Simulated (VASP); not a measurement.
Write the native input for VASP 6.6.1 that does the following.

* Task: single point
* Functional: PBE
* Potentials or basis: VASP PAW PBE potentials, release 64 (As)
* Cutoff: 520 eV
* k mesh: 13 × 13 × 13
* Occupations: fermi-dirac, width 0.03 eV
* Spin: no spin polarisation
* Dipole correction: no
* Further INCAR settings: ALGO = Normal; EDIFF = 1e-06; NBANDS = 8

The structure of As lies in POSCAR:

```
As
1.0
    2.6740598527      0.0000000000      0.0000000000
    0.0000000000      2.6740598527      0.0000000000
    0.0000000000      0.0000000000      2.6740598527
As
1
Direct
    0.0000000000      0.0000000000      0.0000000000
```

This cell differs from its parent crystal: volume scaled by 0.9405.

One way to write it, as run:

INCAR

```
ALGO = Normal ; EDIFF = 1E-6
ENCUT = 520 ; GGA = PE
ISIF = 2 ; ISMEAR = -1
LASPH = True ; LCHARG = True
LELF = True ; LREAL = False
LVHAR = True ; LWAVE = False
NBANDS = 8 ; NELM = 100
PREC = Accurate ; SIGMA = 0.03
```

KPOINTS

```
k-points
0
Gamma
  13 13 13
```

Potentials or basis: VASP PAW PBE potentials, release 64 (As).

The run is started by

```bash
$ cat potpaw_PBE.64/As/POTCAR > POTCAR
$ mpirun -np 1 vasp_std > vasp.out
```

Results of the run:

| Quantity | Value |
| --- | --- |
| Pressure | 6.0 GPa |

Run time: 6.7 s on 1 thread of AMD EPYC 7R43 64-Core Processor (Zen 3), with other jobs on the host, peak memory 0.1 GiB.
